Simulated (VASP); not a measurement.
A run of VASP 6.6.1 is set up as follows.

File INCAR:

```
PREC = Accurate
ENCUT = 500
EDIFF = 1E-6
ISMEAR = -1
SIGMA = 0.08
LREAL = False
LASPH = True
NELM = 120
ALGO = Normal
ISIF = 2
LWAVE = False
LCHARG = True
GGA = PS
LELF = True
LVHAR = True
NBANDS = 10
GGA_COMPAT = False
```

File KPOINTS:

```
Automatic mesh
0
Gamma
  9 9 9
```

The input POSCAR:

```
Rb
1.0
    0.0000000000      3.4586814895      3.4586814895
    3.4586814895      0.0000000000      3.4586814895
    3.4586814895      3.4586814895      0.0000000000
Rb
1
Direct
    0.0000000000      0.0000000000      0.0000000000
```

Potentials or basis: VASP PAW PBE potentials, release 64 (Rb_sv).

Launch:

```bash
$ cat potpaw_PBE.64/Rb_sv/POTCAR > POTCAR
$ mpirun -np 1 vasp_std > vasp.out
```

(1) What does it give for the band gap on the k mesh?

(2) Estimate the pressure.

Answers

(1) zero (an odd number of electrons rules out a gap without spin polarisation).

(2) 0.1 GPa.

Caveat: the PAW data sets were made with another functional, which shifts forces and pressure a little.

Run time: the PBEsol single point behind this needed 36 s of wall time on one MPI rank of Intel Xeon 8481C. The host was shared with other jobs.
